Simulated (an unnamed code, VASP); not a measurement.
**One calculation of Mo3H, two programs**

```
CELL_PARAMETERS angstrom
2.93724 -2.94014 0.00000
2.93724 2.94014 0.00000
0.00000 0.00000 3.18769
ATOMIC_POSITIONS crystal
H 0.00000 0.00000 0.00000
Mo 0.50000 0.50000 0.00000
Mo 0.00000 0.50000 0.50000
Mo 0.50000 0.00000 0.50000
```

Change from the starting cell: species swapped into the CdPt3 type (Cmmm, No. 65).

Alike in both runs: functional PBE; k mesh 5 × 5 × 7; occupations gaussian, width 0.2 eV; no spin polarisation.

The unnamed code relaxed the structure, and its values are those at the end. VASP's run is a single point on that final structure, the one shown.

|  | VASP | unnamed code |
| --- | --- | --- |
| version | VASP 6.6.1 | unnamed code |
| potentials or method | VASP PAW PBE potentials, release 64 (H, Mo_sv) | scalar-relativistic, plane waves, PAW |
| plane-wave cutoff (eV) | 520 | 420 |
| valence electrons in the cell | 43 | 43 |

```csv
,VASP,unnamed code,unnamed code less VASP
gap on the k mesh at the Fermi level (eV),none,none,-
pressure (GPa),0.4,0.0,-0.40
```

A gap of «none» marks a metal or a gap that the smearing closes. The functional is the same, so the differences come from potentials, cutoffs and numerics.

Time and hardware:

|  | unnamed code | VASP |
| --- | --- | --- |
| wall time | 33 s | not given |
| run on | 1 thread | 1 core |
| processor | Arm Neoverse V2 | Intel Xeon 6975P-C (Granite Rapids) |
| launch command | `dft run input.yaml --threads 1 --pin off --max-ram 2560MiB --backend cpu --events-out ev --progress --plain --runs-dir out` | `mpirun -np 1 vasp_std > vasp.out` |

Each time is that of a single run on a host shared with other jobs, which can slow it. The unnamed code's time covers its whole relaxation, of 13 steps. The unnamed code was a development build.
